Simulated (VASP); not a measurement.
**CoSn: single point with PBEsol**

Crystal: CoSn.

```
CELL_PARAMETERS angstrom
4.90653 0.00000 0.00000
-2.45327 4.24918 0.00000
0.00000 0.00000 4.31854
ATOMIC_POSITIONS crystal
Co 0.00000 0.50000 0.00000
Co 0.50000 0.50000 0.00000
Co 0.50000 0.00000 0.00000
Sn 0.66667 0.33333 0.50000
Sn 0.33333 0.66667 0.50000
Sn 0.00000 0.00000 0.00000
```

This cell differs from its parent crystal: biaxial strain in the a-b plane: -6.0 %.

| Property | Result |
| --- | --- |
| Program | VASP 6.6.1 |
| Task | single point |
| Functional | PBEsol |
| Potentials or basis | VASP PAW PBE potentials, release 64 (Co, Sn_d) |
| Cutoff | 520 eV |
| k mesh | 12 × 12 × 8 |
| Occupations | gaussian, width 0.1 eV |
| Spin | no spin polarisation |

```
Pressure               : 17.8 GPa
Band gap on the k mesh : zero (an odd number of electrons rules out a gap without spin polarisation)
```

Stress tensor (GPa, compression positive):
```
26.84  0.00  0.00
 0.00 26.84  0.00
 0.00  0.00 -0.30
```

Levels at points of the mesh, in eV from the Fermi level:
```
           k point  band 30  band 31  band 32  band 33  band 34  band 35  band 36  band 37  band 38  band 39
(0.00, 0.00, 0.00)    -0.42    -0.40    -0.40    -0.20    -0.20     0.87     0.96     1.59     1.59     2.53
(0.50, 0.00, 0.00)    -1.07    -0.67    -0.37    -0.24     0.76     0.98     1.56     1.65     2.21     3.49
(0.00, 0.00, 0.50)    -1.07    -1.07    -0.45    -0.34    -0.34    -0.26    -0.26     0.11     0.87     1.45
(0.50, 0.00, 0.50)    -1.22    -1.10    -0.87    -0.57    -0.36    -0.32     0.05     0.54     1.80     4.80
```

Run time: 2.6 min on 1 thread of Intel(R) Xeon(R) 6975P-C (Granite Rapids), with other jobs on the host, peak memory 0.4 GiB.

Caveat: the cell differs from its parent crystal (biaxial strain in the a-b plane: -6.0 %); the cell stands under pressure; the PAW data sets were made with another functional, which shifts forces and pressure a little; spin-orbit coupling is left out, which moves the levels of the heavy elements; the run has no spin polarisation. Spin polarisation is off, so any magnetic state and its effect on volume and gap are missing.
